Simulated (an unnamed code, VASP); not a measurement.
Given: the input of a run of the unnamed code on Sb.

input.yaml

```yaml
crystal:
  lattice:
    - [3.16, 0.0, 0.0]
    - [0.0, 3.16, 0.0]
    - [0.0, 0.0, 3.16]
  atoms:
    - { symbol: Sb, position: [0.0, 0.0, 0.0] }
hamiltonian:
  xc: { exchange: r2scan, correlation: r2scan, exx: { coeff: 0.35 } }
  pseudopotentials: { kind: paw }
kpoints:
  mp_grid: { grid: [5, 5, 5] }
scf:
  occupations: { method: fermi_dirac, width: 0.05 }
output:
  forces: true
  stress: true
  eigenvalues: true
```

Potentials or basis: unnamed-code PAW.

Run with:

```bash
$ dft run input.yaml --threads 2 --pin off --max-ram 5632MiB --backend cpu --events-out ev --progress --plain --runs-dir out
```

Translate it to VASP 6.6.1. Potentials there: VASP PAW PBE potentials, release 64 (Sb).

As run (the cutoff follows the program's own potentials):

File POSCAR:

```
Sb
1.0
    3.1600000000      0.0000000000      0.0000000000
    0.0000000000      3.1600000000      0.0000000000
    0.0000000000      0.0000000000      3.1600000000
Sb
1
Direct
    0.0000000000      0.0000000000      0.0000000000
```

Contents of INCAR.step1:

```
SYSTEM = Sb
PREC = Accurate
ENCUT = 500
EDIFF = 1E-5
ISMEAR = -1
SIGMA = 0.05
LREAL = .FALSE.
LASPH = .TRUE.
NELM = 300
ALGO = All
ISIF = 2
LWAVE = .TRUE.
LCHARG = .FALSE.
GGA = PE
NBANDS = 8
GGA_COMPAT = .FALSE.
ISEARCH = 1
KPAR = 4
```

The input INCAR.step2:

```
SYSTEM = Sb
PREC = Accurate
ENCUT = 500
EDIFF = 1E-6
ISMEAR = -1
SIGMA = 0.05
LREAL = .FALSE.
LASPH = .TRUE.
NELM = 300
ALGO = All
ISIF = 2
LWAVE = .FALSE.
LCHARG = .FALSE.
METAGGA = R2SCAN
LHFCALC = .TRUE.
AEXX = 0.35
LMIXTAU = .TRUE.
PRECFOCK = Normal
ISTART = 1
NBANDS = 8
GGA_COMPAT = .FALSE.
ISEARCH = 1
KPAR = 4
```

KPOINTS

```
Automatic mesh
0
G
  5 5 5
  0 0 0
```

Potentials or basis: VASP PAW PBE potentials, release 64 (Sb).

Launch:

```console
$ cat potpaw_PBE.64/Sb/POTCAR > POTCAR
$ cp INCAR.step1 INCAR
$ mpirun -np 4 vasp_std > vasp.out
$ cp INCAR.step2 INCAR
$ mpirun -np 4 vasp_std > vasp.out
```

Both were run:

|  | VASP | unnamed code | unnamed code less VASP |
| --- | --- | --- | --- |
| gap on the k mesh at the Fermi level (eV) | none | none | - |
| pressure (GPa) | -7.1 | -5.5 | +1.69 |

VASP's potentials were made for PBE, not for r2SCAN-based global hybrid. A gap of «none» marks a metal or a gap that the smearing closes. VASP's potentials hold 5 valence electrons a cell and the unnamed code's 15, so a difference there can come from the potentials and not from the codes.

The k mesh is coarse, so the values compare programs but aren't converged. Neither program's run includes spin-orbit coupling.

Cost of the runs:

|  | unnamed code | VASP |
| --- | --- | --- |
| wall time | 14 s | not given |
| run on | 2 threads | 4 cores (one MPI rank each) |
| processor | Intel Xeon Platinum 8259CL (Skylake/Cascade Lake) | Intel Xeon Platinum 8259CL (Skylake/Cascade Lake) |
| launch command | `dft run input.yaml --threads 2 --pin off --max-ram 5632MiB --backend cpu --events-out ev --progress --plain --runs-dir out` | `mpirun -np 4 vasp_std > vasp.out` |

Each time is that of a single run on a shared host, so it is rough. A time includes anything else that the run computed. The unnamed code was a development build.
